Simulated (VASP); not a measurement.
Wanted: the native input for a VASP 6.6.1 run.

* Task: single point
* Functional: r2SCAN
* Potentials or basis: VASP PAW PBE potentials, release 64 (V_sv, Au)
* Cutoff: 520 eV
* k mesh: 6 × 6 × 6
* Occupations: gaussian, width 0.1 eV
* Spin: collinear spin, ferromagnetic start
* Starting moments: [2.0, 0.0] μB
* Dipole correction: no
* Further INCAR settings: ALGO = Normal; EDIFF = 1e-06; NBANDS = 23

The system is VAu.

```xyz
2
Lattice="0.0000 2.5616 2.5616 2.5616 0.0000 2.5616 2.5616 2.5616 0.0000" Properties=species:S:1:pos:R:3 pbc="T T T"
V     0.0000    0.0000    0.0000
Au    3.8423    3.8423    3.8423
```

One way to write it, as run:

POSCAR

```
VAu
1.0
    0.0000000000      2.5615591651      2.5615591651
    2.5615591651      0.0000000000      2.5615591651
    2.5615591651      2.5615591651      0.0000000000
V Au
1 1
Direct
    0.0000000000      0.0000000000      0.0000000000
    0.7500000000      0.7500000000      0.7500000000
```

INCAR.step1

```
SYSTEM = VAu
ALGO = Normal
EDIFF = 1E-4
ENCUT = 520
GGA = PE
ISMEAR = 0
ISPIN = 2
LASPH = .True.
LCHARG = .False.
LMAXMIX = 4
LREAL = .False.
LWAVE = .True.
MAGMOM = 2 0
NBANDS = 23
NELM = 150
PREC = Accurate
SIGMA = 0.1
```

INCAR.step2

```
SYSTEM = VAu
ALGO = Normal
EDIFF = 1E-6
ENCUT = 520
ISIF = 2
ISMEAR = 0
ISPIN = 2
ISTART = 1
LASPH = .True.
LCHARG = .False.
LMAXMIX = 4
LMIXTAU = .True.
LORBIT = 11
LREAL = .False.
LWAVE = .False.
MAGMOM = 2 0
METAGGA = R2SCAN
NBANDS = 23
NELM = 150
PREC = Accurate
SIGMA = 0.1
```

KPOINTS

```
k-points
0
Gamma
  6 6 6
  0 0 0
```

Potentials or basis: VASP PAW PBE potentials, release 64 (V_sv, Au).

Run with:

```bash
$ cat potpaw_PBE.64/V_sv/POTCAR potpaw_PBE.64/Au/POTCAR > POTCAR
$ cp INCAR.step1 INCAR
$ mpirun -np 1 vasp_std > vasp.out
$ cp INCAR.step2 INCAR
$ mpirun -np 1 vasp_std > vasp.out
```

It gave:

```json
{"Pressure": "61.5 GPa", "Net moment": "1.68 μB per cell", "Site moments": "V +1.45; Au +0.09 μB", "Valence electrons inside the program's atomic spheres": "V 12.00; Au 10.26"}
```

Caveat: the cell stands under pressure; the PAW data sets were made with another functional, which shifts forces and pressure a little.

Run time: 68 s on 1 thread of Intel(R) Xeon(R) Platinum 8488C (Sapphire Rapids), on a shared host, peak memory 0.19 GiB.
